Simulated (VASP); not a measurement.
# BaO (Fm-3m) in VASP: a series of runs

BaO is run at these levels: PBEsol; tasks: single point, relaxation of volume and atoms at fixed shape.

Everything below comes from runs of VASP 6.6.1. Logs are shortened: lines on timing, memory, paths and dates and some standing lists are left out, and cuts for length are marked.

## (1) The cell of the first run

The structure is cubic, space group Fm-3m (No. 225). The conventional cell has a = 5.490 Å, b = 5.490 Å, c = 5.490 Å, α = 90.00°, β = 90.00°, γ = 90.00°. Within 3.6 Å of Ba (site symmetry m-3m) lie 6 O at 2.75 Å. O (site symmetry m-3m) has 6 Ba at 2.75 Å within 3.6 Å.

## (2) Single point, PBEsol

INCAR reads:

```
SYSTEM = BaO
ALGO     = Normal         ! electronic algorithm
EDIFF    = 1E-6           ! SCF threshold, eV
ENCUT    = 600            ! plane-wave cutoff, eV
GGA      = PS             ! functional
GGA_COMPAT= .FALSE.      
ISIF     = 2              ! what is computed and relaxed
ISMEAR   = 0              ! smearing method
LASPH    = .TRUE.         ! aspherical terms in the spheres
LCHARG   = .FALSE.        ! write CHGCAR
LREAL    = .FALSE.        ! projectors in reciprocal space
LWAVE    = .FALSE.        ! write WAVECAR
NBANDS   = 15             ! bands
NELM     = 120            ! most SCF steps
PREC     = Accurate       ! precision mode
SIGMA    = 0.01           ! smearing width, eV
```

KPOINTS reads:

```
k-points
0
G
  7 7 7
  0 0 0
```

POSCAR reads:

```
BaO
1.0
    0.0000000000      2.7451242212      2.7451242212
    2.7451242212      0.0000000000      2.7451242212
    2.7451242212      2.7451242212      0.0000000000
Ba O
1 1
Direct
    0.0000000000      0.0000000000      0.0000000000
    0.5000000000      0.5000000000      0.5000000000
```

Potentials or basis: VASP PAW PBE potentials, release 64 (Ba_sv, O).

Launch:

```bash
$ cat potpaw_PBE.64/Ba_sv/POTCAR potpaw_PBE.64/O/POTCAR > POTCAR
$ mpirun -np 1 vasp_std > vasp.out
```

OUTCAR:

```text
SYSTEM = BaO
   EDIFF = 1E-6
   ENCUT = 600
   GGA = PS
   ISIF = 2
   ISMEAR = 0
   LASPH = .TRUE.
   LREAL = .FALSE.
   NELM = 120
   PREC = Accurate

 ion  position               nearest neighbor table
   1  0.000  0.000  0.000-   2 2.75   2 2.75   2 2.75   2 2.75   2 2.75   2 2.75
   2  0.500  0.500  0.500-   1 2.75   1 2.75   1 2.75   1 2.75   1 2.75   1 2.75

  LATTYP: Found a face centered cubic cell.
 ALAT       =     5.4902484424

  Lattice vectors:

 A1 = (   0.0000000000,   2.7451242212,   2.7451242212)
 A2 = (   2.7451242212,   0.0000000000,   2.7451242212)
 A3 = (   2.7451242212,   2.7451242212,   0.0000000000)

Analysis of symmetry for initial positions (statically):
=====================================================================
 Subroutine PRICEL returns:
 Original cell was already a primitive cell.

 Routine SETGRP: Setting up the symmetry group for a
 face centered cubic supercell.

 Subroutine GETGRP returns: Found 48 space group operations
 (whereof 48 operations were pure point group operations)
 out of a pool of 48 trial point group operations.

The static configuration has the point symmetry O_h .

Analysis of symmetry for dynamics (positions and initial velocities):
=====================================================================
 Subroutine PRICEL returns:
 Original cell was already a primitive cell.

 Routine SETGRP: Setting up the symmetry group for a
 face centered cubic supercell.

 Subroutine GETGRP returns: Found 48 space group operations
 (whereof 48 operations were pure point group operations)
 out of a pool of 48 trial point group operations.

The dynamic configuration has the point symmetry O_h .

 Subroutine INISYM returns: Found 48 space group operations
 (whereof 48 operations are pure point group operations),
 and found     1 'primitive' translations

----------------------------------------------------------------------------------------

                                     Primitive cell

  volume of cell :      41.3729

  direct lattice vectors                    reciprocal lattice vectors
     0.000000000  2.745124221  2.745124221    -0.182141120  0.182141120  0.182141120
     2.745124221  0.000000000  2.745124221     0.182141120 -0.182141120  0.182141120
     2.745124221  2.745124221  0.000000000     0.182141120  0.182141120 -0.182141120

  length of vectors
     3.882191904  3.882191904  3.882191904     0.315477674  0.315477674  0.315477674

  position of ions in fractional coordinates (direct lattice)
[... 84 lines left out ...]
   PSTRESS=    0.0 pullay stress
   NELECT =      16.0000    total number of electrons
   NUPDOWN=      -1.0000    fix difference up-down
   EMIN   =  10.00;   EMAX   =-10.00  energy-range for DOS
   EFERMI =   0.00;   METHOD = LEGACY
   ISMEAR =     0;   SIGMA  =   0.01  broadening in eV -4-tet -1-fermi 0-gaus
   EFERMI_NEDOS =   21; number of points for ismear=-14 and -15
   IALGO  =     38    algorithm
   IMIX   =      4    mixing-type and parameters
     AMIX     =   0.40;   BMIX     =  1.00
     AMIX_MAG =   1.60;   BMIX_MAG =  1.00
  volume/ion in A,a.u.               =      20.69       139.60
  Fermi-wavevector in a.u.,A,eV,Ry     =   1.192732  2.253936 19.355775  1.422609
  Thomas-Fermi vector in A             =   2.328763
   LORBIT       =      0    0 simple, 1 ext, 2 COOP (PROOUT), +10 PAW based schemes
   GGA     = PS    functional components
   LHFCALC =     F    Hartree Fock is set to
   AEXX    =    0.0000 exact exchange contribution
   IVDW    =     0    specifies the selected vdW correction
   LEPSILON=     F    determine dielectric tensor
   LRPA    =     F    only Hartree local field effects (RPA)
 non-spin polarized calculation
 Gauss-broadening in eV      SIGMA  =   0.01
  energy-cutoff  :      600.00
  volume of cell :       41.37
 maximum number of plane-waves:      1411
   NGX = 15   NGY = 15   NGZ = 15

 number of electron      15.9999997 magnetization

 Free energy of the ion-electron system (eV)
  ---------------------------------------------------
  ext. energy  EPLUGINS =         0.00000000
  ---------------------------------------------------
  free energy    TOTEN  =       -12.39496129 eV

  energy without entropy =      -12.39496129  energy(sigma->0) =      -12.39496129

 E-fermi :   1.9787     XC(G=0):  -9.9784

 val. band max:        1.8408886373   @ k =  -0.4286   0.4286   0.0000
 cond. band min:       3.7553123741   @ k =   0.4286   0.4286   0.0000
 fundamental gap:      1.9144237367
 Fermi energy:         1.9786626448

 k-point     1 :       0.0000    0.0000    0.0000
  band No.  band energies     occupation
      1     -23.9548      2.00000
      2     -13.1150      2.00000
      3      -8.3892      2.00000
      4      -8.3892      2.00000
      5      -8.3892      2.00000
      6       1.4706      2.00000
      7       1.4706      2.00000
      8       1.4706      2.00000
      9       5.3709      0.00000
     10       6.5078      0.00000
     11       6.5078      0.00000
     12       6.5078      0.00000
     13       8.8637      0.00000
     14       8.8637      0.00000
[... 329 lines left out ...]
      2     -13.5718      2.00000
      3      -9.6349      2.00000
      4      -9.3173      2.00000
      5      -8.5078      2.00000
      6       0.4503      2.00000
      7       1.3826      2.00000
      8       1.6779      2.00000
      9       5.9667      0.00000
     10       7.1221      0.00000
     11       8.9977      0.00000
     12      11.2259      0.00000
     13      11.7921      0.00000
     14      13.6058      0.00000
     15      15.4818      0.00000

------------------------ aborting loop because EDIFF is reached ----------------------------------------

  FORCE on cell =-STRESS in cart. coord.  units (eV):
  Direction    XX          YY          ZZ          XY          YZ          ZX
  --------------------------------------------------------------------------------------
  -------------------------------------------------------------------------------------
  Total        0.4706654      0.4706654      0.4706654      0.0000000     -0.0000000      0.0000000
  in kB       18.2266515     18.2266515     18.2266515      0.0000000     -0.0000000      0.0000000
  external PRESSURE =      18.2266515 kB  Pullay stress =       0.0000000 kB

 VOLUME and BASIS-vectors are now :
 -----------------------------------------------------------------------------
  energy-cutoff  :      600.00
  volume of cell :       41.37
      direct lattice vectors                 reciprocal lattice vectors
     0.000000000  2.745124221  2.745124221    -0.182141120  0.182141120  0.182141120
     2.745124221  0.000000000  2.745124221     0.182141120 -0.182141120  0.182141120
     2.745124221  2.745124221  0.000000000     0.182141120  0.182141120 -0.182141120

 POSITION                                       TOTAL-FORCE (eV/Angst)
 -----------------------------------------------------------------------------------
      0.00000      0.00000      0.00000         0.000000      0.000000      0.000000
      2.74512      2.74512      2.74512        -0.000000     -0.000000     -0.000000
 -----------------------------------------------------------------------------------
    total drift:                                0.000000     -0.000000      0.000000

  FREE ENERGIE OF THE ION-ELECTRON SYSTEM (eV)
  ---------------------------------------------------
  free  energy   TOTEN  =       -12.3949612925 eV

  energy  without entropy=      -12.3949612925  energy(sigma->0) =      -12.39496129
```

OSZICAR:

```text
N       E                     dE             d eps       ncg     rms          rms(c)
DAV:   1     0.840267727865E+02    0.84027E+02   -0.84508E+03   600   0.110E+03
DAV:   2    -0.105816999877E+02   -0.94608E+02   -0.84358E+02   840   0.209E+02
DAV:   3    -0.147047106514E+02   -0.41230E+01   -0.40941E+01   734   0.453E+01
DAV:   4    -0.147667800293E+02   -0.62069E-01   -0.62057E-01   714   0.539E+00
DAV:   5    -0.147679731745E+02   -0.11931E-02   -0.11931E-02   747   0.697E-01    0.918E+00
DAV:   6    -0.126638915091E+02    0.21041E+01   -0.75803E+00   628   0.209E+01    0.634E+00
DAV:   7    -0.124361339286E+02    0.22776E+00   -0.60487E-01   677   0.603E+00    0.234E+00
DAV:   8    -0.123947234396E+02    0.41410E-01   -0.94422E-02   761   0.299E+00    0.513E-01
DAV:   9    -0.123944284359E+02    0.29500E-03   -0.76285E-03   691   0.817E-01    0.168E-01
DAV:  10    -0.123949831568E+02   -0.55472E-03   -0.15404E-03   635   0.303E-01    0.491E-02
DAV:  11    -0.123949614984E+02    0.21658E-04   -0.13460E-04   705   0.103E-01    0.238E-02
DAV:  12    -0.123949612925E+02    0.20582E-06   -0.93531E-06   656   0.274E-02
   1 F= -.12394961E+02 E0= -.12394961E+02  d E =-.722663E-86
```

stdout:

```text
POSCAR found type information on POSCAR BaO
 POSCAR found :  2 types and       2 ions
 scaLAPACK will be used
 -----------------------------------------------------------------------------
|                                                                             |
|                                                                             |
|     You enforced a specific xc type in the INCAR file but a different       |
|     I HOPE YOU KNOW WHAT YOU ARE DOING!                                     |
|                                                                             |
 -----------------------------------------------------------------------------

 LDA part: xc-table for (Slater+PW92), standard interpolation
 POSCAR, INCAR and KPOINTS ok, starting setup
 FFT: planning ... GRIDC
 FFT: planning ... GRID_SOFT
 FFT: planning ... GRID
 WAVECAR not read
 entering main loop
```

It took 22 s on 1 thread of Intel Xeon 8259CL, shared host; peak memory 0.18 GiB.

What came out:

```
Free energy            : -12.3950 eV
Pressure               : 1.8 GPa
Band gap on the k mesh : 1.91 eV (least direct gap 2.09 eV)
```

Levels at points of the mesh, in eV from the valence-band top:
```tsv
k point	band 4	band 5	band 6	band 7	band 8	band 9	band 10	band 11	band 12	band 13
(0.00, 0.00, 0.00)	-10.23	-10.23	-0.37	-0.37	-0.37	3.53	4.67	4.67	4.67	7.02
```

Caveat: the PAW data sets were made with another functional, which shifts forces and pressure a little; spin-orbit coupling is left out, which moves the levels of the heavy elements; an odd mesh through Γ misses points on the zone boundary, where band edges can lie.

## (3) Relaxation of volume and atoms at fixed shape, PBEsol

This run uses another cell than the first one, of 20.80 Å³/atom.

INCAR reads:

```
ALGO = Normal
EDIFF = 1E-7
EDIFFG = -0.03
ENCUT = 600
GGA = PS
GGA_COMPAT = False
IBRION = 2
ISIF = 8
ISMEAR = 0
LASPH = True
LCHARG = False
LREAL = False
LWAVE = False
NELM = 120
NELMIN = 4
NSW = 80
PREC = Accurate
SIGMA = 0.01
```

KPOINTS reads:

```
k-points
0
Gamma
  7 7 7
```

POSCAR reads:

```
BaO
1.0
    0.0000000000      2.7500000000      2.7500000000
    2.7500000000      0.0000000000      2.7500000000
    2.7500000000      2.7500000000      0.0000000000
Ba O
1 1
Direct
    0.0000000000      0.0000000000      0.0000000000
    0.5000000000      0.5000000000      0.5000000000
```

Potentials or basis: VASP PAW PBE potentials, release 64 (Ba_sv, O).

Launch:

```bash
$ cat potpaw_PBE.64/Ba_sv/POTCAR potpaw_PBE.64/O/POTCAR > POTCAR
$ mpirun -np 1 vasp_std > vasp.out
```

It took 60 s on 1 thread of Intel Xeon 8259CL, shared host; peak memory 0.18 GiB.

The run converged. Its results:

- Free energy: -12.4005 eV
- Relaxed volume: 21.16 Å³/atom
- Relaxed cell: a = 3.912 Å, b = 3.912 Å, c = 3.912 Å, α = 60.00°, β = 60.00°, γ = 60.00°
- Space group after relaxing (to 0.1 Å): Fm-3m (No. 225)
- Energy gained by relaxing: 1.6 meV/atom
- Ionic steps: 3
- Pressure after relaxing: 0.0 GPa
- Band gap on the k mesh: 2.00 eV (least direct gap 2.14 eV)

The path:
```
step  energy change (eV)  largest force (eV/Å)  pressure (GPa)  volume (Å³)
   1              0.0000                0.0000            1.39        41.59
   2             -0.0024                0.0000           -0.64        42.69
   3             -0.0031                0.0000            0.00        42.33
```

Final structure:
```
CELL_PARAMETERS angstrom
0.00000 2.76604 2.76604
2.76604 0.00000 2.76604
2.76604 2.76604 0.00000
ATOMIC_POSITIONS crystal
Ba 0.00000 0.00000 0.00000
O 0.50000 0.50000 0.50000
```

Levels at points of the mesh, in eV from the valence-band top:
```
           k point  band 5  band 6  band 7  band 8  band 9  band 10  band 11  band 12
(0.00, 0.00, 0.00)  -10.27   -0.31   -0.31   -0.31    3.44     4.68     4.68     4.68
```

Caveat: the PAW data sets were made with another functional, which shifts forces and pressure a little; spin-orbit coupling is left out, which moves the levels of the heavy elements; an odd mesh through Γ misses points on the zone boundary, where band edges can lie. Zero-point motion and thermal expansion aren't in these numbers.
